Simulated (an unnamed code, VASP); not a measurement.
# Sb: VASP beside the unnamed code

Contents of INCAR:

```
SYSTEM = Sb
  ALGO = Normal
  EDIFF = 1E-8
  ENCUT = 400
  GGA = PE
  GGA_COMPAT = .FALSE.
  ISIF = 2
  ISMEAR = -1
  LASPH = .TRUE.
  LCHARG = .FALSE.
  LEFG = .TRUE.
  LREAL = .FALSE.
  LWAVE = .FALSE.
  NBANDS = 8
  NELM = 120
  PREC = Accurate
  SIGMA = 0.05
```

File KPOINTS:

```
k-points
0
G
  19 19 19
  0 0 0
```

Contents of POSCAR:

```
Sb
1.0
   -1.5249250000      1.5001250000      2.4800000000
    1.5001250000     -1.5249250000      2.4800000000
    1.5098750000      1.5098750000     -2.4950500000
Sb
1
Direct
    0.0000000000      0.0000000000      0.0000000000
```

Input for the unnamed code:

```yaml
crystal:
  lattice:
    - [-1.524925, 1.500125, 2.48]
    - [1.500125, -1.524925, 2.48]
    - [1.509875, 1.509875, -2.49505]
  atoms:
    - { symbol: Sb, position: [0.0, 0.0, 0.0] }
kpoints:
  mp_grid: { grid: [19, 19, 19] }
scf:
  occupations: { method: fermi_dirac, width: 0.05 }
hamiltonian:
  xc: pbe
  pseudopotentials: { kind: paw }
output:
  forces: true
  stress: true
  eigenvalues: true
  efg: { contact_densities: true }
```

Change from the starting cell: equal xy, yz and zx shear strains of -1 %, PAW files.

Alike in both runs: task electric field gradients; functional PBE; k mesh 19 × 19 × 19; occupations fermi-dirac, width 0.05 eV; no spin polarisation.

|  | VASP | unnamed code |
| --- | --- | --- |
| version | VASP 6.6.1 | unnamed code |
| potentials or method | VASP PAW PBE potentials, release 64 (Sb) | PAW with the unnamed code's default frozen-core files, scalar-relativistic |
| plane-wave cutoff (eV) | 400 | 420 |
| valence electrons in the cell | 5 | 15 |

```csv
,VASP,unnamed code,unnamed code less VASP
pressure (GPa),19.2,19.3,+0.04
"traceless stress, the component that is largest in VASP (GPa)",-1.36,-1.27,+0.092
size of Vzz on the site where it differs most (V/Å²),36.9,36.3,-0.58
```

The functional is the same, so the differences come from potentials, cutoffs and numerics. VASP's potentials hold 5 valence electrons a cell and the unnamed code's 15, so a difference there can come from the potentials and not from the codes.

Neither program's run includes spin-orbit coupling.

How long it took:

- unnamed code: 14 s of wall time on 1 thread of an Intel Xeon 6975P-C (Granite Rapids), started by `dft run input.yaml --threads 1 --pin off --max-ram 3072MiB --backend cpu --events-out ev --progress --plain --runs-dir out`.

Each run was timed once on a host shared with other jobs, which can slow it. A run may also have computed things that aren't shown. The unnamed code was a development build.
